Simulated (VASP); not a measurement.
# Mg3Te2O (Pmm2) in VASP: single point with PBE

Aim: the single point of Mg3Te2O with PBE.

Program: VASP 6.6.1. These are calculated values, not measurements. Logs are shortened: lines on timing, memory, paths and dates and some standing lists are left out, and cuts for length are marked.

### 1 The cell of the first run

The structure is orthorhombic, space group Pmm2 (No. 25). The conventional cell has a = 3.761 Å, b = 3.996 Å, c = 9.662 Å, α = 90.00°, β = 90.00°, γ = 90.00°. Within 4.0 Å of Mg (site symmetry mm2) lie 6 Te at 3.04 to 3.16 Å and 7 Mg at 3.59 to 4.00 Å. Within 2.7 Å of Mg (site symmetry mm2) lie 2 O at 2.00 Å. Mg (site symmetry mm2) has 1 O at 1.91 Å within 2.5 Å. Within 4.0 Å of Te (site symmetry mm2) lie 8 Mg at 3.04 to 3.57 Å and 2 O at 3.58 Å and 4 Te at 3.76 to 4.00 Å. Te (site symmetry mm2) has 8 Mg at 2.93 to 4.14 Å and 6 Te at 3.76 to 4.20 Å and 4 O at 4.02 Å within 4.3 Å. Within 2.5 Å of O (site symmetry mm2) lie 3 Mg at 1.91 to 2.00 Å.

The cell was generated, and may not be a known phase.

### 2 Single point, PBE

Contents of INCAR:

```
PREC     = Accurate       # precision mode
ENCUT    = 600            # plane-wave cutoff, eV
EDIFF    = 1E-6           # SCF threshold, eV
ISMEAR   = 0              # smearing method
SIGMA    = 0.15           # smearing width, eV
LREAL    = F              # projectors in reciprocal space
LASPH    = T              # aspherical terms in the spheres
NELM     = 120            # most SCF steps
ALGO     = Normal         # electronic algorithm
ISIF     = 2              # what is computed and relaxed
LWAVE    = F              # write WAVECAR
LCHARG   = F              # write CHGCAR
GGA      = PE             # functional
NBANDS   = 21             # bands
GGA_COMPAT= F
```

Contents of KPOINTS:

```
Automatic mesh
0
Gamma
  3 3 2
```

Contents of POSCAR:

```
Mg3Te2O
1.0
    3.9958146195      0.0000000000      0.0000000000
    0.0000000000      3.7607637078      0.0000000000
    0.0000000000      0.0000000000      9.6624312810
Mg Te O
3 2 1
Direct
    0.5000000000      0.0000000000      0.8608007045
    0.5000000000      0.0000000000      0.2323963002
    0.5000000000      0.5000000000      0.5005554484
    0.0000000000      0.5000000000     -0.0039939673
    0.0000000000      0.0000000000      0.6071105444
    0.5000000000      0.5000000000      0.3031319598
```

Potentials or basis: VASP PAW PBE potentials, release 64 (Mg, Te, O).

The run is started by

```bash
$ cat potpaw_PBE.64/Mg/POTCAR potpaw_PBE.64/Te/POTCAR potpaw_PBE.64/O/POTCAR > POTCAR
$ mpirun -np 1 vasp_std > vasp.out
```

OUTCAR:

```text
PREC = Accurate
   ENCUT = 600
   EDIFF = 1E-6
   ISMEAR = 0
   LREAL = F
   LASPH = T
   NELM = 120
   ISIF = 2
   GGA = PE

 ion  position               nearest neighbor table
   1  0.500  0.000  0.861-   4 3.04   4 3.04   4 3.04   4 3.04   5 3.16   5 3.16   2 3.59
   2  0.500  0.000  0.232-   6 2.00   6 2.00   3 3.20   3 3.20   4 3.57   4 3.57   4 3.57   4 3.57
                             1 3.59
   3  0.500  0.500  0.501-   6 1.91   5 2.93   5 2.93   5 2.93   5 2.93   2 3.20   2 3.20
   4  0.000  0.500  0.996-   1 3.04   1 3.04   1 3.04   1 3.04   2 3.57   2 3.57   2 3.57   2 3.57

   5  0.000  0.000  0.607-   3 2.93   3 2.93   3 2.93   3 2.93   1 3.16   1 3.16
   6  0.500  0.500  0.303-   3 1.91   2 2.00   2 2.00

  LATTYP: Found a simple orthorhombic cell.
 ALAT       =     3.7607637078
 B/A-ratio  =     1.0625008456
 C/A-ratio  =     2.5692736986

  Lattice vectors:

 A1 = (   0.0000000000,  -3.7607637078,   0.0000000000)
 A2 = (   3.9958146195,   0.0000000000,   0.0000000000)
 A3 = (   0.0000000000,   0.0000000000,   9.6624312810)

Analysis of symmetry for initial positions (statically):
=====================================================================
 Subroutine PRICEL returns:
 Original cell was already a primitive cell.

 Routine SETGRP: Setting up the symmetry group for a
 simple orthorhombic supercell.

 Subroutine GETGRP returns: Found  4 space group operations
 (whereof  4 operations were pure point group operations)
 out of a pool of  8 trial point group operations.

The static configuration has the point symmetry C_2v.

Analysis of symmetry for dynamics (positions and initial velocities):
=====================================================================
 Subroutine PRICEL returns:
 Original cell was already a primitive cell.

 Routine SETGRP: Setting up the symmetry group for a
 simple orthorhombic supercell.

 Subroutine GETGRP returns: Found  4 space group operations
 (whereof  4 operations were pure point group operations)
 out of a pool of  8 trial point group operations.

The dynamic configuration has the point symmetry C_2v.

 Subroutine INISYM returns: Found  4 space group operations
 (whereof  4 operations are pure point group operations),
 and found     1 'primitive' translations

[... 83 lines left out ...]
   ENCUT  =  600.0 eV  44.10 Ry    6.64 a.u.   7.98  7.51 19.30*2*pi/ulx,y,z
   NELM   =    120;   NELMIN=  2; NELMDL= -5     # of ELM steps
   EDIFF  = 0.1E-05   stopping-criterion for ELM
   LREAL  =      F    real-space projection
   EDIFFG = 0.1E-04   stopping-criterion for IOM
   NSW    =      0    number of steps for IOM
   IBRION =     -1    ionic relax: 0-MD 1-quasi-New 2-CG
   NFREE  =      0    steps in history (QN), initial steepest desc. (CG)
   ISIF   =      2    stress and relaxation
   ISYM   =      2    0-nonsym 1-usesym 2-fastsym
   POTIM  = 0.5000    time-step for ionic-motion
   TEBEG  =    0.0;   TEEND  =   0.0 temperature during run
   PSTRESS=    0.0 pullay stress
   NELECT =      24.0000    total number of electrons
   NUPDOWN=      -1.0000    fix difference up-down
   EMIN   =  10.00;   EMAX   =-10.00  energy-range for DOS
   EFERMI =   0.00;   METHOD = LEGACY
   ISMEAR =     0;   SIGMA  =   0.15  broadening in eV -4-tet -1-fermi 0-gaus
   EFERMI_NEDOS =   21; number of points for ismear=-14 and -15
   IALGO  =     38    algorithm
   IMIX   =      4    mixing-type and parameters
     AMIX     =   0.40;   BMIX     =  1.00
     AMIX_MAG =   1.60;   BMIX_MAG =  1.00
  volume/ion in A,a.u.               =      24.20       163.31
  Fermi-wavevector in a.u.,A,eV,Ry     =   0.898440  1.697806 10.982559  0.807195
  Thomas-Fermi vector in A             =   2.021150
   LORBIT       =      0    0 simple, 1 ext, 2 COOP (PROOUT), +10 PAW based schemes
   GGA     = PE    functional components
   LHFCALC =     F    Hartree Fock is set to
   AEXX    =    0.0000 exact exchange contribution
   IVDW    =     0    specifies the selected vdW correction
   LEPSILON=     F    determine dielectric tensor
   LRPA    =     F    only Hartree local field effects (RPA)
 non-spin polarized calculation
 Gauss-broadening in eV      SIGMA  =   0.15
  energy-cutoff  :      600.00
  volume of cell :      145.20
 maximum number of plane-waves:      4880
 NGX is ok and might be reduce to    32

 number of electron      24.0000001 magnetization

 Free energy of the ion-electron system (eV)
  ---------------------------------------------------
  ext. energy  EPLUGINS =         0.00000000
  ---------------------------------------------------
  free energy    TOTEN  =       -21.57083417 eV

  energy without entropy =      -21.55572741  energy(sigma->0) =      -21.56328079

 E-fermi :   4.4073     XC(G=0):  -8.6821

 val. band max:        4.3369778611   @ k =   0.3333   0.0000   0.5000
 cond. band min:       4.7298735542   @ k =   0.3333   0.0000   0.0000
 fundamental gap:      0.3928956930
 Fermi energy:         4.4073395417

 k-point     1 :       0.0000    0.0000    0.0000
  band No.  band energies     occupation
      1     -13.4451      2.00000
      2      -7.6683      2.00000
      3      -7.1962      2.00000
      4      -0.4524      2.00000
      5      -0.0655      2.00000
      6       0.5138      2.00000
[... 181 lines left out ...]
     20       9.6434      0.00000
     21      10.2652      0.00000

------------------------ aborting loop because EDIFF is reached ----------------------------------------

  FORCE on cell =-STRESS in cart. coord.  units (eV):
  Direction    XX          YY          ZZ          XY          YZ          ZX
  --------------------------------------------------------------------------------------
  -------------------------------------------------------------------------------------
  Total       -0.0053129     -0.4422481     -0.0474005      0.0000000      0.0000000      0.0000000
  in kB       -0.0586243     -4.8798754     -0.5230291      0.0000000      0.0000000      0.0000000
  external PRESSURE =      -1.8205096 kB  Pullay stress =       0.0000000 kB

 VOLUME and BASIS-vectors are now :
 -----------------------------------------------------------------------------
  energy-cutoff  :      600.00
  volume of cell :      145.20
      direct lattice vectors                 reciprocal lattice vectors
     3.995814619  0.000000000  0.000000000     0.250261860  0.000000000  0.000000000
     0.000000000  3.760763708  0.000000000     0.000000000  0.265903438  0.000000000
     0.000000000  0.000000000  9.662431281     0.000000000  0.000000000  0.103493621

 POSITION                                       TOTAL-FORCE (eV/Angst)
 -----------------------------------------------------------------------------------
      1.99791      0.00000      8.31743         0.000000      0.000000      0.025345
      1.99791      0.00000      2.24551         0.000000      0.000000      0.039370
      1.99791      1.88038      4.83658         0.000000      0.000000      0.016319
      0.00000      1.88038      9.62384         0.000000      0.000000     -0.054878
      0.00000      0.00000      5.86616         0.000000      0.000000      0.068578
      1.99791      1.88038      2.92899         0.000000      0.000000     -0.094735
 -----------------------------------------------------------------------------------
    total drift:                                0.000000     -0.000000      0.000502

  FREE ENERGIE OF THE ION-ELECTRON SYSTEM (eV)
  ---------------------------------------------------
  free  energy   TOTEN  =       -21.5708341663 eV

  energy  without entropy=      -21.5557274101  energy(sigma->0) =      -21.56328079
```

Wall time 53 s (1 thread of Intel Xeon (Emerald Rapids), shared host); peak memory 0.27 GiB.

What came out:

```
Free energy            : -21.5708 eV
Pressure               : -0.2 GPa
Largest force          : 0.095 eV/Å
Band gap on the k mesh : zero (bands 12 and 13 overlap by 0.28 eV)
```

Forces on the atoms (eV/Å):
```
Mg   0.000  0.000  0.025
Mg   0.000  0.000  0.039
Mg   0.000  0.000  0.016
Te   0.000  0.000 -0.055
Te   0.000  0.000  0.069
O    0.000  0.000 -0.095
```

Caveat: the k points lie up to 0.56 Å⁻¹ apart; semilocal functionals underestimate gaps, and a narrow one can read as zero; spin-orbit coupling is left out, which moves the levels of the heavy elements.

The gap in the log of VASP goes by the Fermi energy; the results here count the filled bands.